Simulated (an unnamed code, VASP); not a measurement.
## SiC: VASP beside the unnamed code

```xyz
4
Lattice="3.0295 0.0000 0.0000 -1.5147 2.6236 0.0000 0.0000 0.0000 5.1050" Properties=species:S:1:pos:R:3 pbc="T T T"
Si    0.0000    1.7491    0.0235
Si    1.5147    0.8745    2.5760
C     0.0000    1.7491    1.7129
C     1.5147    0.8745    4.2654
```

Alike in both runs: task single point; functional LDA; k mesh 12 × 12 × 6; occupations gaussian, width 0.05 eV; no spin polarisation.

|  | VASP | unnamed code |
| --- | --- | --- |
| version | VASP 6.6.1 | unnamed code |
| potentials or method | VASP PAW LDA potentials, release 64 (Si, C), cutoff 520 eV | scalar-relativistic, plane waves, PAW |
| valence electrons in the cell | 16 | 16 |

The unnamed code gave:

| Property | Result |
| --- | --- |
| gap on the k mesh at the Fermi level (eV) | 0.41 |
| least direct gap on the mesh (eV) | 3.54 |
| pressure (GPa) | 5.2 |
| traceless stress, the component that is largest in VASP (GPa) | 15.87 |
| rms of the force components (eV/Å) | 3.358 |

Task: Estimate VASP's values.

Result: gap on the k mesh at the Fermi level (eV): 0.40; least direct gap on the mesh (eV): 3.53; pressure (GPa): 5.6; traceless stress, the component that is largest in VASP (GPa): 15.88; rms of the force components (eV/Å): 3.354.

LDA's correlation is that of Perdew and Zunger in VASP and of Perdew and Wang (1992) in the unnamed code. Atom by atom the forces differ by 0.004 eV/Å (rms over components).

Run times:

- unnamed code: 9.8 s of wall time on 1 thread of an Arm Neoverse N1, started by `dft run input.yaml --threads 1 --pin off --max-ram 2048MiB --backend cpu --events-out ev --progress --plain --runs-dir out`.

Each run was timed once on a host shared with other jobs, which can slow it. A time includes anything else that the run computed. The unnamed code was a development build. These times show the scale of the cost.
